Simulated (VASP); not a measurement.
# TiSn2O6 (an interface model) in VASP: a series of runs

Runs on TiSn2O6 (an interface model). Level: PBEsol. Tasks: single point.

All numbers are computed with VASP 6.6.1; they aren't measurements. Logs are shortened: lines on timing, memory, paths and dates and some standing lists are left out, and cuts for length are marked.

## 1. The cell of the first run

The cell holds layers of an interface, 18 atoms: a = 4.769 Å, b = 4.769 Å, c = 9.335 Å, α = 90.00°, β = 90.00°, γ = 90.00°.

## 2. Single point, PBEsol

File INCAR:

```
SYSTEM = TiSn2O6
PREC = Accurate
ENCUT = 520
EDIFF = 1E-6
ISMEAR = -1
SIGMA = 0.05
LREAL = .False.
LASPH = .True.
NELM = 120
ALGO = Normal
ISIF = 2
LWAVE = .False.
LCHARG = .False.
GGA = PS
NBANDS = 91
GGA_COMPAT = .False.
```

File KPOINTS:

```
Automatic mesh
0
Gamma
  5 5 1
  0 0 0
```

File POSCAR:

```
TiSn2O6
1.0
    4.7690460000      0.0000000000      0.0000000000
    0.0000000000      4.7690460000      0.0000000000
    0.0000000000      0.0000000000      9.3349751898
Sn Ti O
4 2 12
Direct
    0.0000000000      0.0000000000      0.0003490000
    0.0000000000      0.0000000000      0.3447540000
    0.5000000000      0.5000000000      0.1700500000
    0.5000000000      0.5000000000      0.5144550000
    0.0000000000      0.0000000000      0.6807230000
    0.5000000000      0.5000000000      0.8340790000
    0.3097880000      0.3097880000      0.9959270000
    0.3059050000      0.3059050000      0.3429980000
    0.3017630000      0.3017630000      0.6851610000
    0.6902120000      0.6902120000      0.9959270000
    0.6940950000      0.6940950000      0.3429980000
    0.6982370000      0.6982370000      0.6851610000
    0.1940940000      0.8059060000      0.1718080000
    0.1902130000      0.8097870000      0.5188830000
    0.1982380000      0.8017620000      0.8296490000
    0.8059060000      0.1940940000      0.1718080000
    0.8097870000      0.1902130000      0.5188830000
    0.8017620000      0.1982380000      0.8296490000
```

Potentials or basis: VASP PAW PBE potentials, release 64 (Sn_d, Ti_sv, O).

Command:

```bash
$ cat potpaw_PBE.64/Sn_d/POTCAR potpaw_PBE.64/Ti_sv/POTCAR potpaw_PBE.64/O/POTCAR > POTCAR
$ mpirun -np 1 vasp_std > vasp.out
```

OUTCAR:

```text
SYSTEM = TiSn2O6
   PREC = Accurate
   ENCUT = 520
   EDIFF = 1E-6
   ISMEAR = -1
   LREAL = .False.
   LASPH = .True.
   NELM = 120
   ISIF = 2
   GGA = PS

 ion  position               nearest neighbor table
   1  0.000  0.000  0.000-  13 2.07  16 2.07  15 2.08  18 2.08   7 2.09  10 2.09   5 2.98   2 3.22
                             3 3.73   3 3.73   3 3.73   3 3.73
   2  0.000  0.000  0.345-   8 2.06  11 2.06  14 2.07  17 2.07  16 2.08  13 2.08   5 3.14   1 3.22
                             4 3.73   4 3.73   4 3.73   4 3.73   3 3.75   3 3.75   3 3.75   3 3.75
   3  0.500  0.500  0.170-  13 2.06  16 2.06   7 2.07  10 2.07   8 2.08  11 2.08   6 3.14   4 3.22
                             1 3.73   1 3.73   1 3.73   1 3.73   2 3.75   2 3.75   2 3.75   2 3.75
   4  0.500  0.500  0.514-   8 2.07  11 2.07   9 2.08  12 2.08  14 2.09  17 2.09   6 2.98   3 3.22
                             2 3.73   2 3.73   2 3.73   2 3.73
   5  0.000  0.000  0.681-  15 1.93  18 1.93  17 1.98  14 1.98   9 2.04  12 2.04   1 2.98   2 3.14

   6  0.500  0.500  0.834-   9 1.93  12 1.93  10 1.98   7 1.98  15 2.04  18 2.04   4 2.98   3 3.14

   7  0.310  0.310  0.996-   6 1.98   3 2.07   1 2.09
   8  0.306  0.306  0.343-   2 2.06   4 2.07   3 2.08
   9  0.302  0.302  0.685-   6 1.93   5 2.04   4 2.08
  10  0.690  0.690  0.996-   6 1.98   3 2.07   1 2.09
  11  0.694  0.694  0.343-   2 2.06   4 2.07   3 2.08
  12  0.698  0.698  0.685-   6 1.93   5 2.04   4 2.08
  13  0.194  0.806  0.172-   3 2.06   1 2.07   2 2.08
  14  0.190  0.810  0.519-   5 1.98   2 2.07   4 2.09
  15  0.198  0.802  0.830-   5 1.93   6 2.04   1 2.08
  16  0.806  0.194  0.172-   3 2.06   1 2.07   2 2.08
  17  0.810  0.190  0.519-   5 1.98   2 2.07   4 2.09
  18  0.802  0.198  0.830-   5 1.93   6 2.04   1 2.08

  LATTYP: Found a simple tetragonal cell.
 ALAT       =     4.7690460000
 C/A-ratio  =     1.9574093414

  Lattice vectors:

 A1 = (   4.7690460000,   0.0000000000,   0.0000000000)
 A2 = (   0.0000000000,   4.7690460000,   0.0000000000)
 A3 = (   0.0000000000,   0.0000000000,   9.3349751898)

Analysis of symmetry for initial positions (statically):
=====================================================================
 Subroutine PRICEL returns:
 Original cell was already a primitive cell.

 Routine SETGRP: Setting up the symmetry group for a
 simple tetragonal supercell.

 Subroutine GETGRP returns: Found  8 space group operations
 (whereof  4 operations were pure point group operations)
 out of a pool of 16 trial point group operations.

The static configuration has the point symmetry C_2v.
 The point group associated with its full space group is D_2d.

Analysis of symmetry for dynamics (positions and initial velocities):
=====================================================================
 Subroutine PRICEL returns:
 Original cell was already a primitive cell.

 Routine SETGRP: Setting up the symmetry group for a
 simple tetragonal supercell.

 Subroutine GETGRP returns: Found  8 space group operations
 (whereof  4 operations were pure point group operations)
 out of a pool of 16 trial point group operations.

The dynamic configuration has the point symmetry C_2v.
 The point group associated with its full space group is D_2d.

 Subroutine INISYM returns: Found  8 space group operations
 (whereof  4 operations are pure point group operations),
 and found     1 'primitive' translations

----------------------------------------------------------------------------------------

                                     Primitive cell

  volume of cell :     212.3128

  direct lattice vectors                    reciprocal lattice vectors
     4.769046000  0.000000000  0.000000000     0.209685543  0.000000000  0.000000000
     0.000000000  4.769046000  0.000000000     0.000000000  0.209685543  0.000000000
     0.000000000  0.000000000  9.334975190     0.000000000  0.000000000  0.107124013

  length of vectors
     4.769046000  4.769046000  9.334975190     0.209685543  0.209685543  0.107124013

  position of ions in fractional coordinates (direct lattice)
     0.000000000  0.000000000  0.000349000
     0.000000000  0.000000000  0.344754000
     0.500000000  0.500000000  0.170050000
     0.500000000  0.500000000  0.514455000
     0.000000000  0.000000000  0.680723000
     0.500000000  0.500000000  0.834079000
[... 10 lines left out ...]
     0.809787000  0.190213000  0.518883000
     0.801762000  0.198238000  0.829649000

  ion indices of the primitive-cell ions
   primitive index   ion index
                 1           1
                 2           2
                 3           3
                 4           4
                 5           5
                 6           6
[... 10 lines left out ...]
                17          17
                18          18

----------------------------------------------------------------------------------------

 KPOINTS: Automatic mesh

Automatic generation of k-mesh.
 Grid dimensions read from file:
 generate k-points for:    5    5    1

 Generating k-lattice:

  Cartesian coordinates                     Fractional coordinates (reciprocal lattice)
     0.041937109  0.000000000  0.000000000     0.200000000  0.000000000  0.000000000
     0.000000000  0.041937109  0.000000000     0.000000000  0.200000000  0.000000000
     0.000000000  0.000000000  0.107124013     0.000000000  0.000000000  1.000000000

  Length of vectors
     0.041937109  0.041937109  0.107124013

  Shift w.r.t. Gamma in fractional coordinates (k-lattice)
     0.000000000  0.000000000  0.000000000

 Subroutine IBZKPT returns following result:
 ===========================================

 Found      6 irreducible k-points:

 Following reciprocal coordinates:
            Coordinates               Weight
  0.000000  0.000000  0.000000      1.000000
  0.200000  0.000000  0.000000      4.000000
  0.400000  0.000000  0.000000      4.000000
  0.200000  0.200000  0.000000      4.000000
  0.400000  0.200000  0.000000      8.000000
  0.400000  0.400000  0.000000      4.000000
   k-points           NKPTS =      6   k-points in BZ     NKDIM =      6   number of bands    NBANDS=     91
   number of dos      NEDOS =    301   number of ions     NIONS =     18
   total plane-waves  NPLWV =  90720
   dimension x,y,z NGX =    36 NGY =   36 NGZ =   70
   dimension x,y,z NGXF=    72 NGYF=   72 NGZF=  140
   ions per type =               4   2  12
   NGX,Y,Z   is equivalent  to a cutoff of  12.55, 12.55, 12.47 a.u.
   NGXF,Y,Z  is equivalent  to a cutoff of  25.10, 25.10, 24.93 a.u.
 SYSTEM =  TiSn2O6
   PREC   = accura    normal or accurate (medium, high low for compatibility)
   ISTART =      0    job   : 0-new  1-cont  2-samecut
   ICHARG =      2    charge: 1-file 2-atom 10-const
   ISPIN  =      1    spin polarized calculation?
   LNONCOLLINEAR =      F non collinear calculations
   LSORBIT =      F    spin-orbit coupling
   LASPH  =      T    aspherical Exc in radial PAW
   ENCUT  =  520.0 eV  38.22 Ry    6.18 a.u.   8.87  8.87 17.36*2*pi/ulx,y,z
   NELM   =    120;   NELMIN=  2; NELMDL= -5     # of ELM steps
   EDIFF  = 0.1E-05   stopping-criterion for ELM
   LREAL  =      F    real-space projection
   EDIFFG = 0.1E-04   stopping-criterion for IOM
   NSW    =      0    number of steps for IOM
   IBRION =     -1    ionic relax: 0-MD 1-quasi-New 2-CG
   NFREE  =      0    steps in history (QN), initial steepest desc. (CG)
   ISIF   =      2    stress and relaxation
   ISYM   =      2    0-nonsym 1-usesym 2-fastsym
   POTIM  = 0.5000    time-step for ionic-motion
   TEBEG  =    0.0;   TEEND  =   0.0 temperature during run
   PSTRESS=    0.0 pullay stress
   NELECT =     152.0000    total number of electrons
   NUPDOWN=      -1.0000    fix difference up-down
   EMIN   =  10.00;   EMAX   =-10.00  energy-range for DOS
   EFERMI =   0.00;   METHOD = LEGACY
   ISMEAR =    -1;   SIGMA  =   0.05  broadening in eV -4-tet -1-fermi 0-gaus
   EFERMI_NEDOS =   21; number of points for ismear=-14 and -15
   IALGO  =     38    algorithm
   IMIX   =      4    mixing-type and parameters
     AMIX     =   0.40;   BMIX     =  1.00
     AMIX_MAG =   1.60;   BMIX_MAG =  1.00
  volume/ion in A,a.u.               =      11.80        79.60
  Fermi-wavevector in a.u.,A,eV,Ry     =   1.464527  2.767554 29.182299  2.144838
  Thomas-Fermi vector in A             =   2.580492
   LORBIT       =      0    0 simple, 1 ext, 2 COOP (PROOUT), +10 PAW based schemes
   GGA     = PS    functional components
   LHFCALC =     F    Hartree Fock is set to
   AEXX    =    0.0000 exact exchange contribution
   IVDW    =     0    specifies the selected vdW correction
   LEPSILON=     F    determine dielectric tensor
   LRPA    =     F    only Hartree local field effects (RPA)
 non-spin polarized calculation
  energy-cutoff  :      520.00
  volume of cell :      212.31
 maximum number of plane-waves:      5744
 NGX is ok and might be reduce to    36

 number of electron     152.0000022 magnetization

 Free energy of the ion-electron system (eV)
  ---------------------------------------------------
  ext. energy  EPLUGINS =         0.00000000
  ---------------------------------------------------
  free energy    TOTEN  =      -134.79021961 eV

  energy without entropy =     -134.79021960  energy(sigma->0) =     -134.79021961

 E-fermi :   6.2111     XC(G=0): -11.4062

 val. band max:        5.3419698069   @ k =   0.0000   0.0000   0.0000
 cond. band min:       7.0755659990   @ k =   0.0000   0.0000   0.0000
 fundamental gap:      1.7335961921
 Fermi energy:         6.2111226376

 k-point     1 :       0.0000    0.0000    0.0000
  band No.  band energies     occupation
      1     -51.2803      2.00000
      2     -51.2740      2.00000
      3     -27.7379      2.00000
      4     -27.7266      2.00000
      5     -27.6348      2.00000
      6     -27.6340      2.00000
[... 80 lines left out ...]
     87      11.1406      0.00000
     88      11.1413      0.00000

 k-point     2 :       0.2000    0.0000    0.0000
  band No.  band energies     occupation
      1     -51.2797      2.00000
      2     -51.2746      2.00000
      3     -27.7379      2.00000
      4     -27.7292      2.00000
      5     -27.6314      2.00000
      6     -27.6305      2.00000
[... 361 lines left out ...]
      4     -27.7315      2.00000
      5     -27.6373      2.00000
      6     -27.6341      2.00000
[... 80 lines left out ...]
     87      10.9861      0.00000
     88      11.2064      0.00000
 [bands above 88 left out]

------------------------ aborting loop because EDIFF is reached ----------------------------------------

  FORCE on cell =-STRESS in cart. coord.  units (eV):
  Direction    XX          YY          ZZ          XY          YZ          ZX
  --------------------------------------------------------------------------------------
  -------------------------------------------------------------------------------------
  Total       -5.4694749     -5.4694749      1.1083611     -0.0000000      0.0000000      0.0000000
  in kB      -41.2743290    -41.2743290      8.3640318     -0.0000000      0.0000000      0.0000000
  external PRESSURE =     -24.7282087 kB  Pullay stress =       0.0000000 kB

 VOLUME and BASIS-vectors are now :
 -----------------------------------------------------------------------------
  energy-cutoff  :      520.00
  volume of cell :      212.31
      direct lattice vectors                 reciprocal lattice vectors
     4.769046000  0.000000000  0.000000000     0.209685543  0.000000000  0.000000000
     0.000000000  4.769046000  0.000000000     0.000000000  0.209685543  0.000000000
     0.000000000  0.000000000  9.334975190     0.000000000  0.000000000  0.107124013

 POSITION                                       TOTAL-FORCE (eV/Angst)
 -----------------------------------------------------------------------------------
      0.00000      0.00000      0.00326         0.000000     -0.000000     -0.007301
      0.00000      0.00000      3.21827         0.000000     -0.000000     -0.003474
      2.38452      2.38452      1.58741         0.000000     -0.000000      0.003474
      2.38452      2.38452      4.80242         0.000000     -0.000000      0.007301
      0.00000      0.00000      6.35453         0.000000     -0.000000     -0.013460
      2.38452      2.38452      7.78611         0.000000     -0.000000      0.013460
[... 10 lines left out ...]
      3.86191      0.90713      4.84376        -0.010106      0.010106      0.004985
      3.82364      0.94541      7.74475        -0.025042      0.025042      0.000627
 -----------------------------------------------------------------------------------
    total drift:                               -0.000001     -0.000001     -0.417140

  FREE ENERGIE OF THE ION-ELECTRON SYSTEM (eV)
  ---------------------------------------------------
  free  energy   TOTEN  =      -134.7902196078 eV

  energy  without entropy=     -134.7902196032  energy(sigma->0) =     -134.79021961
```

It took 3.2 min on 1 thread of Intel Xeon (Emerald Rapids), shared host; peak memory 0.33 GiB.

What came out:

- Free energy: -134.7902 eV
- Pressure: -2.5 GPa
- Largest force: 0.035 eV/Å
- Band gap on the k mesh: 1.73 eV

Forces on the atoms (eV/Å):
```
Sn   0.000  0.000 -0.007
Sn   0.000  0.000 -0.003
Sn   0.000  0.000  0.003
Sn   0.000  0.000  0.007
Ti   0.000  0.000 -0.013
Ti   0.000  0.000  0.013
O   -0.010 -0.010 -0.005
O   -0.008 -0.008 -0.004
O   -0.025 -0.025 -0.001
O    0.010  0.010 -0.005
O    0.008  0.008 -0.004
O    0.025  0.025 -0.001
O    0.008 -0.008  0.004
O    0.010 -0.010  0.005
O    0.025 -0.025  0.001
O   -0.008  0.008  0.004
O   -0.010  0.010  0.005
O   -0.025  0.025  0.001
```

Caveat: the k points lie up to 0.67 Å⁻¹ apart; the PAW data sets were made with another functional, which shifts forces and pressure a little; spin-orbit coupling is left out, which moves the levels of the heavy elements.

(Continued in part 2 of 2.)
